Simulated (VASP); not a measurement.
# BeS (F-43m) in VASP: G0W0 quasiparticle levels with PBE

Aim: the G0W0 quasiparticle levels of BeS with PBE.

Program: VASP 6.6.1. These are calculated values, not measurements. Logs are shortened: lines on timing, memory, paths and dates and some standing lists are left out, and cuts for length are marked.

### Step 1. The cell of the first run

It takes space group F-43m (No. 216, cubic). The conventional cell has a = 4.869 Å, b = 4.869 Å, c = 4.869 Å, α = 90.00°, β = 90.00°, γ = 90.00°. Be (site symmetry -43m) has 4 S at 2.11 Å within 2.8 Å. S (site symmetry -43m) has 4 Be at 2.11 Å within 2.8 Å.

### Step 2. G0W0 quasiparticle levels, PBE

Contents of POSCAR:

```
BeS
1.0
    0.0000000000      2.4343066367      2.4343066367
    2.4343066367      0.0000000000      2.4343066367
    2.4343066367      2.4343066367      0.0000000000
Be S
1 1
Direct
    0.0000000000      0.0000000000      0.0000000000
    0.2500000000      0.2500000000      0.2500000000
```

Contents of INCAR.step1:

```
SYSTEM = BeS
ALGO = Normal ; EDIFF = 1E-8
ENCUT = 500 ; GGA = PE
ISMEAR = 0 ; LASPH = .True.
LCHARG = .False. ; LREAL = .False.
LWAVE = .True. ; NELM = 80
PREC = Accurate ; SIGMA = 0.01
```

Contents of INCAR.step2:

```
SYSTEM = BeS
ALGO = Exact ; EDIFF = 1E-8
ENCUT = 500 ; GGA = PE
ISMEAR = 0 ; ISTART = 1
LASPH = .True. ; LCHARG = .False.
LOPTICS = .True. ; LREAL = .False.
LWAVE = .True. ; NBANDS = 34
NELM = 1 ; PREC = Accurate
SIGMA = 0.01
```

Contents of INCAR.step3:

```
SYSTEM = BeS
ALGO = EVGW0 ; EDIFF = 1E-8
ENCUT = 500 ; ENCUTGW = 60
GGA = PE ; ISMEAR = 0
ISTART = 1 ; LASPH = .True.
LCHARG = .False. ; LREAL = .False.
LWAVE = .False. ; NBANDS = 34
NBANDSGW = 12 ; NELMGW = 1
NOMEGA = 48 ; PREC = Accurate
PRECFOCK = Fast ; SIGMA = 0.01
```

Contents of KPOINTS:

```
k-points
0
Gamma
  6 6 6
  0 0 0
```

Potentials or basis: VASP PAW PBE potentials, release 64 (Be_GW, S_GW).

Command:

```console
> cat potpaw_PBE.64/Be_GW/POTCAR potpaw_PBE.64/S_GW/POTCAR > POTCAR
> cp INCAR.step1 INCAR
> mpirun -np 1 vasp_std > vasp.out
> cp INCAR.step2 INCAR
> mpirun -np 1 vasp_std > vasp.out
> cp INCAR.step3 INCAR
> mpirun -np 1 vasp_std > vasp.out
```

OUTCAR:

```text
SYSTEM = BeS
   EDIFF = 1E-8
   ENCUT = 500
   ENCUTGW = 60
   GGA = PE
   ISMEAR = 0
   ISTART = 1
   LASPH = .True.
   LREAL = .False.
   NELMGW = 1
   PREC = Accurate
   PRECFOCK = Fast

 ion  position               nearest neighbor table
   1  0.000  0.000  0.000-   2 2.11   2 2.11   2 2.11   2 2.11
   2  0.250  0.250  0.250-   1 2.11   1 2.11   1 2.11   1 2.11

  LATTYP: Found a face centered cubic cell.
 ALAT       =     4.8686132734

  Lattice vectors:

 A1 = (   0.0000000000,   2.4343066367,   2.4343066367)
 A2 = (   2.4343066367,   0.0000000000,   2.4343066367)
 A3 = (   2.4343066367,   2.4343066367,   0.0000000000)

Analysis of symmetry for initial positions (statically):
=====================================================================
 Subroutine PRICEL returns:
 Original cell was already a primitive cell.

 Routine SETGRP: Setting up the symmetry group for a
 face centered cubic supercell.

 Subroutine GETGRP returns: Found 24 space group operations
 (whereof 24 operations were pure point group operations)
 out of a pool of 48 trial point group operations.

The static configuration has the point symmetry T_d .

Analysis of symmetry for dynamics (positions and initial velocities):
=====================================================================
 Subroutine PRICEL returns:
 Original cell was already a primitive cell.

 Routine SETGRP: Setting up the symmetry group for a
 face centered cubic supercell.

 Subroutine GETGRP returns: Found 24 space group operations
 (whereof 24 operations were pure point group operations)
 out of a pool of 48 trial point group operations.

The dynamic configuration has the point symmetry T_d .

 Subroutine INISYM returns: Found 24 space group operations
 (whereof 24 operations are pure point group operations),
 and found     1 'primitive' translations

----------------------------------------------------------------------------------------

                                     Primitive cell

  volume of cell :      28.8507

  direct lattice vectors                    reciprocal lattice vectors
     0.000000000  2.434306637  2.434306637    -0.205397296  0.205397296  0.205397296
     2.434306637  0.000000000  2.434306637     0.205397296 -0.205397296  0.205397296
     2.434306637  2.434306637  0.000000000     0.205397296  0.205397296 -0.205397296

  length of vectors
     3.442629461  3.442629461  3.442629461     0.355758552  0.355758552  0.355758552

  position of ions in fractional coordinates (direct lattice)
     0.000000000  0.000000000  0.000000000
     0.250000000  0.250000000  0.250000000

  ion indices of the primitive-cell ions
   primitive index   ion index
                 1           1
                 2           2

----------------------------------------------------------------------------------------

 KPOINTS: k-points

Automatic generation of k-mesh.
 Grid dimensions read from file:
 generate k-points for:    6    6    6

 Generating k-lattice:

  Cartesian coordinates                     Fractional coordinates (reciprocal lattice)
    -0.034232883  0.034232883  0.034232883     0.166666667  0.000000000  0.000000000
     0.034232883 -0.034232883  0.034232883     0.000000000  0.166666667  0.000000000
     0.034232883  0.034232883 -0.034232883     0.000000000  0.000000000  0.166666667

  Length of vectors
     0.059293092  0.059293092  0.059293092

  Shift w.r.t. Gamma in fractional coordinates (k-lattice)
     0.000000000  0.000000000  0.000000000

 Subroutine IBZKPT returns following result:
 ===========================================

 Found     16 irreducible k-points:

 Following reciprocal coordinates:
            Coordinates               Weight
  0.000000  0.000000  0.000000      1.000000
  0.166667  0.000000  0.000000      8.000000
  0.333333  0.000000  0.000000      8.000000
  0.500000  0.000000  0.000000      4.000000
  0.166667  0.166667  0.000000      6.000000
  0.333333  0.166667  0.000000     24.000000
[... 8 lines left out ...]
 -0.333333  0.333333  0.166667     24.000000
 -0.333333  0.500000  0.166667     12.000000
   k-points           NKPTS =     16   k-points in BZ     NKDIM =    216   number of bands    NBANDS=     34
   number of dos      NEDOS =    301   number of ions     NIONS =      2
   total plane-waves  NPLWV =  21952
   dimension x,y,z NGX =    28 NGY =   28 NGZ =   28
   dimension x,y,z NGXF=    56 NGYF=   56 NGZF=   56
   ions per type =               1   1
   NGX,Y,Z   is equivalent  to a cutoff of  13.52, 13.52, 13.52 a.u.
   NGXF,Y,Z  is equivalent  to a cutoff of  27.04, 27.04, 27.04 a.u.
 SYSTEM =  BeS
   PREC   = accura    normal or accurate (medium, high low for compatibility)
   ISTART =      1    job   : 0-new  1-cont  2-samecut
   ICHARG =      0    charge: 1-file 2-atom 10-const
   ISPIN  =      1    spin polarized calculation?
   LNONCOLLINEAR =      F non collinear calculations
   LSORBIT =      F    spin-orbit coupling
   LASPH  =      T    aspherical Exc in radial PAW
   ENCUT  =  500.0 eV  36.75 Ry    6.06 a.u.   6.28  6.28  6.28*2*pi/ulx,y,z
   NELM   =     60;   NELMIN=  2; NELMDL=  0     # of ELM steps
   EDIFF  = 0.1E-07   stopping-criterion for ELM
   LREAL  =      F    real-space projection
   EDIFFG = 0.1E-06   stopping-criterion for IOM
   NSW    =      0    number of steps for IOM
   IBRION =     -1    ionic relax: 0-MD 1-quasi-New 2-CG
   NFREE  =      0    steps in history (QN), initial steepest desc. (CG)
   ISIF   =      0    stress and relaxation
   ISYM   =      3    0-nonsym 1-usesym 2-fastsym
   POTIM  = 0.5000    time-step for ionic-motion
   TEBEG  =    0.0;   TEEND  =   0.0 temperature during run
   PSTRESS=    0.0 pullay stress
   NELECT =       8.0000    total number of electrons
   NUPDOWN=      -1.0000    fix difference up-down
   EMIN   =  10.00;   EMAX   =-10.00  energy-range for DOS
   EFERMI =   0.00;   METHOD = LEGACY
   ISMEAR =     0;   SIGMA  =   0.01  broadening in eV -4-tet -1-fermi 0-gaus
   EFERMI_NEDOS =   21; number of points for ismear=-14 and -15
   IALGO  =     38    algorithm
   IMIX   =      4    mixing-type and parameters
     AMIX     =   0.40;   BMIX     =  1.00
     AMIX_MAG =   1.60;   BMIX_MAG =  1.00
  volume/ion in A,a.u.               =      14.43        97.35
  Fermi-wavevector in a.u.,A,eV,Ry     =   1.067545  2.017368 15.505913  1.139652
  Thomas-Fermi vector in A             =   2.203165
   LORBIT       =      0    0 simple, 1 ext, 2 COOP (PROOUT), +10 PAW based schemes
   GGA     = PE    functional components
   LHFCALC =     T    Hartree Fock is set to
   PRECFOCK=fast      Normal, Fast or Accurate (Low or Medium for compatibility)
   ENCUT4O =  -1.0   cutoff for four orbital integrals eV
   NKREDX  =     1    reduce k-point grid by
   NKREDY  =     1    reduce k-point grid by
   NKREDZ  =     1    reduce k-point grid by
   AEXX    =    1.0000 exact exchange contribution
   HFSCREEN=    0.0000 screening length (either q_TF or 0.3 A-1)
   HFSCREENC=   0.0000 screening length for correlation (either q_TF or 0.3 A-1)
   ENCUTFOCK=  -1.0 apply spherical cutoff to Coloumb kernel
   IVDW    =     0    specifies the selected vdW correction
   LEPSILON=     F    determine dielectric tensor
   LRPA    =     F    only Hartree local field effects (RPA)
   LRPAFORCE           =     F    calculate RPA forces
   ENCUTGW             =  60.0    cutoff for response function in eV
   ENCUTGWSOFT         =  48.0    soft cutoff for Coulomb kernel in GW response function in eV
   ENCUTLF             =  -1.0    cutoff for local field effects
   NELMGW              =     1    number of iterations in solving QP/BSE equation
   NELMHF              =     1    number of iterations in the inner HF iteration
   NKREDLFX            =     1    NKREDLFY  =   1   NKREDLFZ  =   1
 non-spin polarized calculation
 Gauss-broadening in eV      SIGMA  =   0.01
  energy-cutoff  :      500.00
  volume of cell :       28.85
 maximum number of plane-waves:       754
 NGX is ok and might be reduce to    28
  NGX = 16; NGY = 16; NGZ = 16
   NGX = 13   NGY = 13   NGZ = 13
 maximum number of plane-waves:        34
 NGX is ok and might be reduce to    10

 QP shifts <psi_nk| G(iteration)W_0 |psi_nk>: iteration 1
 for sc-GW calculations column KS-energies equals QP-energies in previous step
 and V_xc(KS)=  KS-energies - (<T + V_ion + V_H > + <T+V_H+V_ion>^1  + <V_x>^1)

 k-point   1 :       0.0000    0.0000    0.0000
  band No.  KS-energies  QP-energies   sigma(KS)   V_xc(KS)     V^pw_x(r,r')   Z            occupation Imag(sigma)

      1      -9.9430     -10.5315     -13.6075     -12.7998     -21.3238       0.7287       2.0000       1.5384
      2       3.6778       3.2527     -14.2360     -13.7009     -16.4466       0.7945       2.0000       0.0660
      3       3.6778       3.2527     -14.2360     -13.7009     -16.4466       0.7945       2.0000       0.0660
      4       3.6778       3.2527     -14.2360     -13.7009     -16.4466       0.7945       2.0000       0.0660
      5       9.3305      10.4122      -9.1716     -10.5231      -5.2873       0.8004       0.0000      -0.0866
      6       9.3305      10.4122      -9.1716     -10.5231      -5.2873       0.8004       0.0000      -0.0866
      7       9.3305      10.4122      -9.1716     -10.5231      -5.2873       0.8004       0.0000      -0.0866
      8       9.4633      10.2394      -9.4553     -10.4243      -5.3591       0.8010       0.0000      -0.0928
      9      16.3018      17.6266      -9.7297     -11.4373      -4.9615       0.7758       0.0000      -0.2263
     10      16.3018      17.6266      -9.7297     -11.4373      -4.9615       0.7758       0.0000      -0.2263
     11      18.4759      18.7759      -8.1445      -8.5390      -2.3399       0.7605       0.0000      -0.4955
     12      20.1641      20.6598      -8.0540      -8.6875      -2.2634       0.7825       0.0000      -0.5954

 k-point   2 :       0.1667    0.0000    0.0000
  band No.  KS-energies  QP-energies   sigma(KS)   V_xc(KS)     V^pw_x(r,r')   Z            occupation Imag(sigma)
[... 225 lines left out ...]
      1      -7.7927      -8.0787     -14.3043     -13.9095     -21.5603       0.7243       2.0000       1.0791
      2      -0.8714      -1.7977     -13.0446     -11.8066     -16.5502       0.7481       2.0000       0.1508
      3       0.3067      -0.4951     -13.1116     -12.0648     -16.1133       0.7659       2.0000       0.1135
      4       0.5350      -0.2226     -12.8542     -11.8710     -15.6642       0.7705       2.0000       0.1051
      5       8.8194       9.5612      -9.0641      -9.9830      -5.3181       0.8073       0.0000      -0.0850
      6      10.3141      11.2609      -9.2174     -10.4029      -5.2079       0.7986       0.0000      -0.0959
      7      13.6230      14.6893      -9.3739     -10.7652      -4.4008       0.7664       0.0000      -0.1777
      8      14.0464      15.2845      -9.8766     -11.5035      -4.9587       0.7610       0.0000      -0.1786
      9      17.8920      19.3223      -9.9807     -11.8662      -4.4992       0.7586       0.0000      -0.3837
     10      18.0339      19.0916     -10.0734     -11.4925      -4.2236       0.7453       0.0000      -0.4604
     11      20.3550      21.8033      -9.8664     -11.7612      -4.0133       0.7643       0.0000      -0.5779
     12      21.8734      22.8744      -9.5803     -10.8458      -3.6642       0.7910       0.0000      -0.8509
```

Run time: 3.3 min. Hardware: 1 thread of Intel Xeon 8259CL, shared host; peak memory 0.32 GiB.

Results:

```
Quasiparticle gap                                   : 4.14 eV
Least direct quasiparticle gap                      : 7.03 eV
Band gap of the starting levels on the mesh         : 3.13 eV
Least direct gap of the starting levels on the mesh : 5.65 eV
```

Caveat: the k points lie up to 0.37 Å⁻¹ apart; bands, screening cutoff and mesh are small and nothing is extrapolated, so the quasiparticle values aren't converged.
